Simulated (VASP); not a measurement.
# Al in VASP: notebook, part 2 of 2

VASP 6.6.1.

**3. Single point, PBEsol**

This run uses another cell than the first one, of 15.96 Å³/atom.

Contents of INCAR:

```
PREC = Accurate
ENCUT = 500
EDIFF = 1E-6
ISMEAR = 0
SIGMA = 0.1
LREAL = F
LASPH = T
NELM = 120
ALGO = Normal
ISIF = 2
LWAVE = F
LCHARG = F
GGA = PS
NBANDS = 8
ISYM = 0
GGA_COMPAT = F
```

Contents of KPOINTS:

```
Automatic mesh
0
Gamma
  12 12 17
```

Contents of POSCAR:

```
Al
1.0
    2.8006929839     -0.0000119428      0.0081790167
   -0.0000119428      2.8006929839      0.0081790167
    1.4063013332      1.4063013332      2.0426370032
Al
1
Direct
    0.0000000000      0.0000000000      0.0000000000
```

Potentials or basis: VASP PAW PBE potentials, release 64 (Al).

Command:

```sh
> cat potpaw_PBE.64/Al/POTCAR > POTCAR
> mpirun -np 1 vasp_std > vasp.out
```

OUTCAR:

```text
PREC = Accurate
   ENCUT = 500
   EDIFF = 1E-6
   ISMEAR = 0
   LREAL = F
   LASPH = T
   NELM = 120
   ISIF = 2
   GGA = PS
   ISYM = 0

 ion  position               nearest neighbor table
   1  0.000  0.000  0.000-

IMPORTANT INFORMATION: All symmetrisations will be switched off!
NOSYMM: (Re-)initialisation of all symmetry stuff for point group C_1.

----------------------------------------------------------------------------------------

                                     Primitive cell

  volume of cell :      15.9578

  direct lattice vectors                    reciprocal lattice vectors
     2.800692984 -0.000011943  0.008179017     0.357775282  0.000722316 -0.246816076
    -0.000011943  2.800692984  0.008179017     0.000722316  0.357775282 -0.246816076
     1.406301333  1.406301333  2.042637003    -0.001435477 -0.001435477  0.491539820

  length of vectors
     2.800704927  2.800704927  2.850917888     0.434651411  0.434651411  0.491544012

  position of ions in fractional coordinates (direct lattice)
     0.000000000  0.000000000  0.000000000

  ion indices of the primitive-cell ions
   primitive index   ion index
                 1           1

----------------------------------------------------------------------------------------

 KPOINTS: Automatic mesh

Automatic generation of k-mesh.
 Grid dimensions read from file:
 generate k-points for:   12   12   17

 Generating k-lattice:

  Cartesian coordinates                     Fractional coordinates (reciprocal lattice)
     0.029814607  0.000060193 -0.020568006     0.083333333  0.000000000  0.000000000
     0.000060193  0.029814607 -0.020568006     0.000000000  0.083333333  0.000000000
    -0.000084440 -0.000084440  0.028914107    -0.000000000 -0.000000000  0.058823529

  Length of vectors
     0.036220951  0.036220951  0.028914354

  Shift w.r.t. Gamma in fractional coordinates (k-lattice)
     0.000000000  0.000000000  0.000000000

 Subroutine IBZKPT returns following result:
 ===========================================

 Found   1226 irreducible k-points:

 Following reciprocal coordinates:
            Coordinates               Weight
  0.000000  0.000000  0.000000      1.000000
  0.083333  0.000000  0.000000      2.000000
  0.000000 -0.083333 -0.000000      2.000000
  0.166667  0.000000  0.000000      2.000000
 -0.000000 -0.166667 -0.000000      2.000000
  0.250000  0.000000  0.000000      2.000000
[... 16 lines left out ...]
  0.500000  0.083333  0.000000      2.000000
 -0.083333  0.500000  0.000000      2.000000
 [... further k-points ...]
   k-points           NKPTS =   1226   k-points in BZ     NKDIM =   1226   number of bands    NBANDS=      8
   number of dos      NEDOS =    301   number of ions     NIONS =      1
   total plane-waves  NPLWV =   9600
   dimension x,y,z NGX =    20 NGY =   20 NGZ =   24
   dimension x,y,z NGXF=    40 NGYF=   40 NGZF=   48
   ions per type =               1
   NGX,Y,Z   is equivalent  to a cutoff of  11.87, 11.87, 14.00 a.u.
   NGXF,Y,Z  is equivalent  to a cutoff of  23.74, 23.74, 27.99 a.u.
 SYSTEM =  unknown system
   PREC   = accura    normal or accurate (medium, high low for compatibility)
   ISTART =      0    job   : 0-new  1-cont  2-samecut
   ICHARG =      2    charge: 1-file 2-atom 10-const
   ISPIN  =      1    spin polarized calculation?
   LNONCOLLINEAR =      F non collinear calculations
   LSORBIT =      F    spin-orbit coupling
   LASPH  =      T    aspherical Exc in radial PAW
   ENCUT  =  500.0 eV  36.75 Ry    6.06 a.u.   5.11  5.11  5.20*2*pi/ulx,y,z
   NELM   =    120;   NELMIN=  2; NELMDL= -5     # of ELM steps
   EDIFF  = 0.1E-05   stopping-criterion for ELM
   LREAL  =      F    real-space projection
   EDIFFG = 0.1E-04   stopping-criterion for IOM
   NSW    =      0    number of steps for IOM
   IBRION =     -1    ionic relax: 0-MD 1-quasi-New 2-CG
   NFREE  =      0    steps in history (QN), initial steepest desc. (CG)
   ISIF   =      2    stress and relaxation
   ISYM   =      0    0-nonsym 1-usesym 2-fastsym
   POTIM  = 0.5000    time-step for ionic-motion
   TEBEG  =    0.0;   TEEND  =   0.0 temperature during run
   PSTRESS=    0.0 pullay stress
   NELECT =       3.0000    total number of electrons
   NUPDOWN=      -1.0000    fix difference up-down
   EMIN   =  10.00;   EMAX   =-10.00  energy-range for DOS
   EFERMI =   0.00;   METHOD = LEGACY
   ISMEAR =     0;   SIGMA  =   0.10  broadening in eV -4-tet -1-fermi 0-gaus
   EFERMI_NEDOS =   21; number of points for ismear=-14 and -15
   IALGO  =     38    algorithm
   IMIX   =      4    mixing-type and parameters
     AMIX     =   0.40;   BMIX     =  1.00
     AMIX_MAG =   1.60;   BMIX_MAG =  1.00
  volume/ion in A,a.u.               =      15.96       107.69
  Fermi-wavevector in a.u.,A,eV,Ry     =   0.937831  1.772243 11.966685  0.879527
  Thomas-Fermi vector in A             =   2.064981
   LORBIT       =      0    0 simple, 1 ext, 2 COOP (PROOUT), +10 PAW based schemes
   GGA     = PS    functional components
   LHFCALC =     F    Hartree Fock is set to
   AEXX    =    0.0000 exact exchange contribution
   IVDW    =     0    specifies the selected vdW correction
   LEPSILON=     F    determine dielectric tensor
   LRPA    =     F    only Hartree local field effects (RPA)
 non-spin polarized calculation
 Gauss-broadening in eV      SIGMA  =   0.10
  energy-cutoff  :      500.00
  volume of cell :       15.96
 maximum number of plane-waves:       416
   NGX = 11   NGY = 11   NGZ = 11

 number of electron       3.0000000 magnetization

 Free energy of the ion-electron system (eV)
  ---------------------------------------------------
  ext. energy  EPLUGINS =         0.00000000
  ---------------------------------------------------
  free energy    TOTEN  =        -4.08967980 eV

  energy without entropy =       -4.08762272  energy(sigma->0) =       -4.08865126

 E-fermi :   8.2562     XC(G=0): -10.3790

 val. band max:        8.2485119902   @ k =  -0.4167   0.5000  -0.3529
 cond. band min:       8.2575087279   @ k =  -0.4167   0.1667   0.3529
 fundamental gap:      0.0089967377
 Fermi energy:         8.2562295983

 k-point     1 :       0.0000    0.0000    0.0000
  band No.  band energies     occupation
      1      -3.0602      2.00000
      2      20.8429      0.00000
      3      21.1908      0.00000
      4      21.2433      0.00000
      5      22.6990      0.00000
      6      22.7981      0.00000
      7      23.0016      0.00000
      8      25.0548      0.00000

 k-point     2 :       0.0833    0.0000    0.0000
  band No.  band energies     occupation
      1      -2.8662      2.00000
      2      18.5850      0.00000
      3      20.3471      0.00000
      4      20.6822      0.00000
      5      23.3873      0.00000
      6      23.5330      0.00000
      7      23.7458      0.00000
      8      26.4200      0.00000

 k-point     3 :       0.0000   -0.0833   -0.0000
  band No.  band energies     occupation
      1      -2.8662      2.00000
      2      18.5850      0.00000
      3      20.3471      0.00000
      4      20.6822      0.00000
      5      23.3873      0.00000
      6      23.5330      0.00000
      7      23.7458      0.00000
      8      26.4200      0.00000

 k-point     4 :       0.1667    0.0000    0.0000
  band No.  band energies     occupation
      1      -2.2858      2.00000
      2      15.1606      0.00000
      3      19.6184      0.00000
      4      20.0176      0.00000
      5      23.1871      0.00000
      6      24.2666      0.00000
      7      24.9686      0.00000
      8      25.6924      0.00000

 k-point     5 :      -0.0000   -0.1667   -0.0000
  band No.  band energies     occupation
      1      -2.2858      2.00000
      2      15.1606      0.00000
      3      19.6184      0.00000
      4      20.0176      0.00000
      5      23.1871      0.00000
      6      24.2666      0.00000
      7      24.9686      0.00000
      8      25.6924      0.00000
[... 177 lines left out ...]
 k-point    22 :      -0.0833   -0.4167   -0.0000
  band No.  band energies     occupation
      1       2.5007      2.00000
      2       5.5147      2.00000
      3      17.1190      0.00000
      4      18.4832      0.00000
      5      20.5140      0.00000
      6      21.2430      0.00000
      7      24.4705      0.00000
      8      26.6486      0.00000

 k-point    23 :       0.5000    0.0833    0.0000
  band No.  band energies     occupation
      1       3.2066      2.00000
      2       4.6915      2.00000
      3      17.7312      0.00000
      4      17.8333      0.00000
      5      19.7475      0.00000
      6      21.8120      0.00000
      7      25.1522      0.00000
      8      25.8709      0.00000

 k-point    24 :      -0.0833    0.5000    0.0000
  band No.  band energies     occupation
      1       3.2066      2.00000
      2       4.6915      2.00000
      3      17.7312      0.00000
      4      17.8333      0.00000
      5      19.7475      0.00000
      6      21.8120      0.00000
      7      25.1522      0.00000
      8      25.8709      0.00000

 [... further k-points ...]
[... 5 lines left out ...]
  --------------------------------------------------------------------------------------
  -------------------------------------------------------------------------------------
  Total        0.2067965      0.2067963      0.0026763      0.0120151      0.0002185      0.0002188
  in kB       20.7625850     20.7625631      0.2687032      1.2063282      0.0219374      0.0219633
  external PRESSURE =      13.9312838 kB  Pullay stress =       0.0000000 kB

 VOLUME and BASIS-vectors are now :
 -----------------------------------------------------------------------------
  energy-cutoff  :      500.00
  volume of cell :       15.96
      direct lattice vectors                 reciprocal lattice vectors
     2.800692984 -0.000011943  0.008179017     0.357775282  0.000722316 -0.246816076
    -0.000011943  2.800692984  0.008179017     0.000722316  0.357775282 -0.246816076
     1.406301333  1.406301333  2.042637003    -0.001435477 -0.001435477  0.491539820

 POSITION                                       TOTAL-FORCE (eV/Angst)
 -----------------------------------------------------------------------------------
      0.00000      0.00000      0.00000        -0.000000      0.000000      0.000000
 -----------------------------------------------------------------------------------
    total drift:                               -0.000000      0.000000      0.000000

  FREE ENERGIE OF THE ION-ELECTRON SYSTEM (eV)
  ---------------------------------------------------
  free  energy   TOTEN  =        -4.0896798008 eV

  energy  without entropy=       -4.0876227163  energy(sigma->0) =       -4.08865126
```

stdout:

```text
POSCAR found type information on POSCAR Al
 POSCAR found :  1 types and       1 ions
 scaLAPACK will be used
 -----------------------------------------------------------------------------
|                                                                             |
|                                                                             |
|     You enforced a specific xc type in the INCAR file but a different       |
|     I HOPE YOU KNOW WHAT YOU ARE DOING!                                     |
|                                                                             |
 -----------------------------------------------------------------------------

 LDA part: xc-table for (Slater+PW92), standard interpolation
 POSCAR, INCAR and KPOINTS ok, starting setup
 FFT: planning ... GRIDC
 FFT: planning ... GRID_SOFT
 FFT: planning ... GRID
 WAVECAR not read
 entering main loop
```

It took 75 s on 1 thread of Intel Xeon 8481C, shared host; peak memory 0.23 GiB.

Results:

```yaml
Free_energy: -4.0897 eV
Pressure: 1.4 GPa
Band_gap_on_the_k_mesh: zero (an odd number of electrons rules out a gap without spin polarisation)
```

Stress tensor (GPa, compression positive):
```
2.08 0.12 0.00
0.12 2.08 0.00
0.00 0.00 0.03
```

Levels at points of the mesh, in eV from the Fermi level:
| k point | band 1 | band 2 | band 3 | band 4 | band 5 |
| --- | --- | --- | --- | --- | --- |
| (0.00, 0.00, 0.00) | -11.32 | 12.59 | 12.93 | 12.99 | 14.44 |
| (0.50, 0.00, 0.00) | -4.66 | -4.32 | 11.22 | 11.32 | 11.94 |
| (0.00, 0.50, 0.00) | -4.66 | -4.32 | 11.22 | 11.32 | 11.94 |
| (0.50, 0.50, 0.00) | -2.82 | -1.38 | 5.21 | 5.45 | 5.81 |

Caveat: the PAW data sets were made with another functional, which shifts forces and pressure a little.
